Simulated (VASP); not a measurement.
Input of a VASP 6.6.1 run:

INCAR

```
SYSTEM = Pd
  PREC = Accurate
  ENCUT = 500
  EDIFF = 1E-6
  ISMEAR = 0
  SIGMA = 0.1
  LREAL = .FALSE.
  LASPH = .TRUE.
  NELM = 120
  ALGO = Normal
  ISIF = 2
  LWAVE = .FALSE.
  LCHARG = .FALSE.
  GGA = PS
  IVDW = 13
  NBANDS = 11
  GGA_COMPAT = .FALSE.
```

Contents of KPOINTS:

```
Automatic mesh
0
G
  18 18 18
  0 0 0
```

File POSCAR:

```
Pd
1.0
    0.0000000000      1.9282490090      1.9282490090
    1.9282490090      0.0000000000      1.9282490090
    1.9282490090      1.9282490090      0.0000000000
Pd
1
Direct
    0.0000000000      0.0000000000      0.0000000000
```

Potentials or basis: VASP PAW PBE potentials, release 64 (Pd).

The run is started by

```sh
$ cat potpaw_PBE.64/Pd/POTCAR > POTCAR
$ mpirun -np 1 vasp_std > vasp.out
```

Task: Estimate the band gap on the k mesh.

Result: Zero (bands 5 and 6 overlap by 1.66 eV).

Task: Estimate the dispersion energy per atom.

Result: -0.294 eV.

Task: What does it give for the pressure?

Result: -0.3 GPa.

Caveat: the PAW data sets were made with another functional, which shifts forces and pressure a little.

Timing: the PBEsol+D4 single point behind this needed 38 s of wall time on one MPI rank of Intel Xeon (Emerald Rapids). The host was shared, so the time is rough.
